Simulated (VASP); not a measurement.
# Ta2O5: single point with LDA

Crystal: Ta2O5.

```
Ta O
1.0
    -2.48100    2.48100    4.92685
     2.48100   -2.48100    4.92685
     2.48100    2.48100   -4.92685
Ta O
2 5
Direct
  0.19637 0.19637 0.00000
  0.80363 0.80363 0.00000
  0.00000 0.00000 0.00000
  0.50000 0.00000 0.00000
  0.00000 0.50000 0.00000
  0.00000 0.00000 0.50000
  0.50000 0.50000 0.50000
```

- Program: VASP 6.6.1
- Task: single point
- Functional: LDA
- Potentials or basis: VASP PAW LDA potentials, release 64 (Ta_pv, O)
- Cutoff: 600 eV
- k mesh: 8 × 8 × 8
- Occupations: gaussian, width 0.05 eV
- Spin: no spin polarisation
- Dipole correction: no
- Further INCAR settings: ALGO = Normal; EDIFF = 1e-06; NBANDS = 35

```yaml
Pressure: 18.7 GPa
Largest_force: 5.036 eV/Å
Band_gap_on_the_k_mesh: 1.61 eV
```

Forces in eV/Å, atoms in the order of the input:
```
Ta   0.000  0.000 -5.036
Ta   0.000  0.000  5.036
O    0.000  0.000  0.000
O    0.000  0.000  0.000
O    0.000  0.000  0.000
O    0.000  0.000  0.000
O    0.000  0.000  0.000
```

Stress tensor (GPa, compression positive):
```
28.68  0.00  0.00
 0.00 28.68  0.00
 0.00  0.00 -1.26
```

Levels at points of the mesh, in eV from the valence-band top:
| k point | band 24 | band 25 | band 26 | band 27 | band 28 | band 29 |
| --- | --- | --- | --- | --- | --- | --- |
| (0.00, 0.00, 0.00) | -1.38 | -1.38 | 0.00 | 1.61 | 2.24 | 2.24 |
| (0.50, 0.00, 0.00) | -2.31 | -1.03 | -1.00 | 3.43 | 4.31 | 4.48 |
| (0.50, 0.50, 0.00) | -2.58 | -2.23 | -2.17 | 2.20 | 3.96 | 4.15 |
| (0.50, 0.50, 0.50) | -1.47 | -1.47 | 0.00 | 1.73 | 3.98 | 3.98 |

It took 13 min on 1 thread of Oxide Virtual Turin-like Processor, with other jobs on the host, peak memory 0.38 GiB.

Caveat: the stress differs along the axes, from -1 to 29 GPa; spin-orbit coupling is left out, which moves the levels of the heavy elements; forces of over 1 eV/Å act on the atoms, so gaps and moduli don't describe the material at rest. A k mesh can miss the band edges.
